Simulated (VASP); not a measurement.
B15P16 (a cell with a defect): relaxation of the atoms with PBE

The system is B15P16 (a cell with a defect).

```
CELL_PARAMETERS angstrom
-4.54810 4.54810 -4.54810
4.54810 4.54810 4.54810
4.54810 -4.54810 -4.54810
ATOMIC_POSITIONS crystal
B 0.00000 0.00000 0.00000
B 0.00000 0.25000 0.75000
B 0.00000 0.50000 0.50000
B 0.00000 0.75000 0.25000
B 0.25000 0.00000 0.75000
B 0.25000 0.25000 0.50000
B 0.25000 0.75000 0.00000
B 0.50000 0.00000 0.50000
B 0.50000 0.25000 0.25000
B 0.50000 0.50000 0.00000
B 0.50000 0.75000 0.75000
B 0.75000 0.00000 0.25000
B 0.75000 0.25000 0.00000
B 0.75000 0.50000 0.75000
B 0.75000 0.75000 0.50000
P 0.00000 0.00000 0.75000
P 0.00000 0.25000 0.50000
P 0.00000 0.50000 0.25000
P 0.00000 0.75000 0.00000
P 0.25000 0.00000 0.50000
P 0.25000 0.25000 0.25000
P 0.25000 0.50000 0.00000
P 0.25000 0.75000 0.75000
P 0.50000 0.00000 0.25000
P 0.50000 0.25000 0.00000
P 0.50000 0.50000 0.75000
P 0.50000 0.75000 0.50000
P 0.75000 0.00000 0.00000
P 0.75000 0.25000 0.75000
P 0.75000 0.50000 0.50000
P 0.75000 0.75000 0.25000
```

| Quantity | Value |
| --- | --- |
| Program | VASP 6.6.1 |
| Task | relaxation of the atoms |
| Functional | PBE |
| Potentials or basis | VASP PAW PBE potentials, release 64 (B, P) |
| Cutoff | 450 eV |
| k mesh | 1 × 1 × 1, shifted |
| Occupations | fermi-dirac, width 0.01 eV |
| Spin | no spin polarisation |
| Dipole correction | no |
| Charge | -3 |
| Further INCAR settings | LREAL = Auto; ALGO = Normal; EDIFF = 1e-07; IBRION = 2; EDIFFG = -0.03; NSW = 100; NELECT = 128.0 |

The energy gained by relaxing is 2.5 meV/atom, the ionic steps are 6 and the largest force after relaxing is 0.012 eV/Å.

Forces in eV/Å, atoms in the order of the input:
```
B    0.008  0.008  0.000
B    0.008  0.000 -0.008
B   -0.008  0.008  0.000
B   -0.008  0.000 -0.008
B    0.000  0.000  0.000
B    0.000  0.008  0.008
B    0.000 -0.008 -0.008
B   -0.008 -0.008  0.000
B    0.008  0.000  0.008
B    0.008 -0.008  0.000
B   -0.008  0.000  0.008
B    0.000  0.000  0.000
B    0.000  0.008 -0.008
B    0.000  0.000  0.000
B    0.000 -0.008  0.008
P   -0.005  0.001 -0.001
P   -0.001 -0.005  0.001
P   -0.006  0.006 -0.006
P   -0.001 -0.001  0.005
P    0.005 -0.001 -0.001
P    0.006  0.006  0.006
P    0.006 -0.006 -0.006
P    0.005  0.001  0.001
P   -0.001  0.005 -0.001
P   -0.005 -0.001  0.001
P   -0.001  0.001 -0.005
P   -0.006 -0.006  0.006
P    0.001 -0.005 -0.001
P    0.001  0.001  0.005
P    0.001 -0.001 -0.005
P    0.001  0.005  0.001
```

Step by step:
```csv
step,energy change (eV),largest force (eV/Å),pressure (GPa)
1,0.0000,0.4561,15.24
2,-0.0587,0.2505,15.24
3,-0.0631,0.1580,15.22
4,-0.0743,0.0574,15.19
5,-0.0760,0.0497,15.16
6,-0.0771,0.0117,15.17
```

Final structure:
```cif
data_structure
_symmetry_space_group_name_H-M 'P 1'
_symmetry_Int_Tables_number 1
_cell_length_a 7.8775
_cell_length_b 7.8775
_cell_length_c 7.8775
_cell_angle_alpha 109.471
_cell_angle_beta 109.471
_cell_angle_gamma 109.471
_cell_volume 376.31
loop_
_atom_site_label
_atom_site_type_symbol
_atom_site_fract_x
_atom_site_fract_y
_atom_site_fract_z
_atom_site_occupancy
B1 B 0.00207 0.99875 0.00207 1
B2 B 0.00207 0.25207 0.74875 1
B3 B 0.99668 0.50000 0.49793 1
B4 B 0.99668 0.74793 0.25000 1
B5 B 0.25000 0.00000 0.75000 1
B6 B 0.25000 0.24668 0.49793 1
B7 B 0.25000 0.74793 0.99668 1
B8 B 0.50332 0.00125 0.50332 1
B9 B 0.49793 0.24668 0.25000 1
B10 B 0.49793 0.50000 0.99668 1
B11 B 0.50332 0.75332 0.75125 1
B12 B 0.75000 0.00000 0.25000 1
B13 B 0.74875 0.25207 0.00207 1
B14 B 0.75000 0.50000 0.75000 1
B15 B 0.75125 0.75332 0.50332 1
P1 P 0.00082 0.00043 0.75043 1
P2 P 0.99961 0.24961 0.49918 1
P3 P 0.00223 0.50000 0.25000 1
P4 P 0.99961 0.74918 0.99961 1
P5 P 0.25000 0.99957 0.50039 1
P6 P 0.25000 0.25223 0.25000 1
P7 P 0.25000 0.50000 0.00223 1
P8 P 0.25000 0.75039 0.74957 1
P9 P 0.50039 0.99957 0.25000 1
P10 P 0.49918 0.24961 0.99961 1
P11 P 0.50039 0.50000 0.74957 1
P12 P 0.49777 0.74777 0.49777 1
P13 P 0.75043 0.00043 0.00082 1
P14 P 0.75043 0.25082 0.75043 1
P15 P 0.74957 0.50000 0.50039 1
P16 P 0.74957 0.75039 0.25000 1
```

Levels at points of the mesh, in eV from the Fermi level:
```tsv
k point	band 60	band 61	band 62	band 63	band 64	band 65	band 66	band 67	band 68	band 69
(0.25, 0.25, 0.25)	-2.05	-2.05	-0.29	-0.29	-0.29	1.41	1.41	1.41	1.59	1.59
```

It took 4.4 min on 1 thread of Intel Xeon 8481C, on a shared host, peak memory 0.45 GiB.

Caveat: the k points lie up to 0.98 Å⁻¹ apart, too coarse for converged energies, forces and pressures; the cell carries a net charge on a neutralising background, which shifts energy and pressure; the cell is charged against a uniform background, so pressure and absolute levels hang on convention.
